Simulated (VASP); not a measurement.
A run of VASP 6.6.1:

Contents of INCAR:

```
SYSTEM = F
PREC     = Accurate       ! precision mode
ENCUT    = 520            ! plane-wave cutoff, eV
EDIFF    = 1E-6           ! SCF threshold, eV
ISMEAR   = -1             ! smearing method
SIGMA    = 0.1            ! smearing width, eV
LREAL    = .False.        ! projectors in reciprocal space
LASPH    = .True.         ! aspherical terms in the spheres
NELM     = 80             ! most SCF steps
ALGO     = Normal         ! electronic algorithm
ISIF     = 2              ! what is computed and relaxed
LWAVE    = .False.        ! write WAVECAR
LCHARG   = .True.         ! write CHGCAR
LELF     = .True.         ! ELF
LVHAR    = .True.       
NBANDS   = 14             ! bands
```

KPOINTS

```
Automatic mesh
0
Gamma
  14 14 14
  0 0 0
```

Contents of POSCAR:

```
F
1.0
    0.0000000000      2.3319331610      2.3319331610
    2.3319331610      0.0000000000      2.3319331610
    2.3319331610      2.3319331610      0.0000000000
F
2
Direct
   -0.1250000000     -0.1250000000     -0.1250000000
    0.1250000000      0.1250000000      0.1250000000
```

Potentials or basis: VASP PAW LDA potentials, release 64 (F).

Command:

```bash
$ cat potpaw_LDA.64/F/POTCAR > POTCAR
$ mpirun -np 1 vasp_std > vasp.out
```

Hardware: 1 thread of AMD EPYC 9R45 96-Core Processor (Zen 5), with other jobs on the host.

Question: Estimate the wall time of this run.

Answer: It took 16 s on 1 thread of AMD EPYC 9R45 96-Core Processor (Zen 5), with other jobs on the host, peak memory 0.12 GiB. Counts: scf iterations 9, k points 104.
